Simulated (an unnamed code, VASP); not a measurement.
**HfB in VASP and in the unnamed code**

Contents of POSCAR:

```
HfB
1.0
    0.0000000000      2.3100000000      2.3100000000
    2.3100000000      0.0000000000      2.3100000000
    2.3100000000      2.3100000000      0.0000000000
Hf B
1 1
Direct
    0.5000000000      0.5000000000      0.5000000000
    0.0000000000      0.0000000000      0.0000000000
```

Contents of INCAR.step1:

```
SYSTEM = HfB
PREC = Accurate ; ENCUT = 520
EDIFF = 1E-5 ; ISMEAR = -1
SIGMA = 0.05 ; LREAL = .FALSE.
LASPH = .TRUE. ; NELM = 150
ALGO = Normal ; ISIF = 2
LWAVE = .TRUE. ; LCHARG = .FALSE.
MAGMOM = 0 0 0 0 0 0 ; LORBIT = 11
LSORBIT = .TRUE. ; GGA_COMPAT = .FALSE.
LORBMOM = .TRUE. ; LMAXMIX = 4
GGA = PE ; NBANDS = 25
```

INCAR.step2

```
SYSTEM = HfB
PREC = Accurate ; ENCUT = 520
EDIFF = 1E-7 ; ISMEAR = -1
SIGMA = 0.05 ; LREAL = .FALSE.
LASPH = .TRUE. ; NELM = 150
ALGO = Normal ; ISIF = 2
LWAVE = .FALSE. ; LCHARG = .FALSE.
MAGMOM = 0 0 0 0 0 0 ; LORBIT = 11
LSORBIT = .TRUE. ; GGA_COMPAT = .FALSE.
LORBMOM = .TRUE. ; LMAXMIX = 4
GGA = PE ; LHFCALC = .TRUE.
HFSCREEN = 0.2079 ; PRECFOCK = Normal
ISTART = 1 ; NBANDS = 25
```

The input KPOINTS:

```
regular mesh
0
G
  4 4 4
  0 0 0
```

Contents of input.yaml:

```yaml
crystal:
  lattice:
    - [0.0, 2.31, 2.31]
    - [2.31, 0.0, 2.31]
    - [2.31, 2.31, 0.0]
  atoms:
    - { symbol: Hf, position: [0.5, 0.5, 0.5] }
    - { symbol: B, position: [0.0, 0.0, 0.0] }
hamiltonian:
  xc: hse06
  pseudopotentials: { kind: paw_fr }
magnetization:
  noncollinear: true
  spin_orbit: true
kpoints:
  mp_grid: { grid: [4, 4, 4] }
scf:
  occupations: { method: fermi_dirac, width: 0.05 }
output:
  forces: true
  stress: true
  eigenvalues: true
```

Alike in both runs: task single point; functional HSE06; k mesh 4 × 4 × 4; occupations fermi-dirac, width 0.05 eV; non-collinear spin, spin-orbit coupling.

```csv
,VASP,unnamed code
version,VASP 6.6.1,unnamed code
potentials or method,"VASP PAW PBE potentials, release 64 (Hf_pv, B)",unnamed-code PAW
plane-wave cutoff (eV),520,420
valence electrons in the cell,13,29
```

|  | VASP | unnamed code | unnamed code less VASP |
| --- | --- | --- | --- |
| net moment per atom (μB) | 0.11 | 0.00 | -0.112 |

The net moments are unlike, so the other rows may belong to different states. VASP's potentials hold 13 valence electrons a cell and the unnamed code's 29, so a difference there can come from the potentials and not from the codes.

The k mesh is coarse, so the values compare programs but aren't converged.

Time and hardware:

|  | VASP | unnamed code |
| --- | --- | --- |
| wall time | not given | 53 s |
| run on | 1 core | 2 threads |
| processor | Intel Xeon Platinum 8488C (Sapphire Rapids) | AMD EPYC 7R13 (Zen 3) |
| GPUs | none | 1 NVIDIA H100 GPU |
| launch command | `mpirun -np 1 vasp_ncl > vasp.out` | not recorded |

Each run was timed once on a shared host, so it is rough. A time includes anything else that the run computed. The unnamed code was a development build.
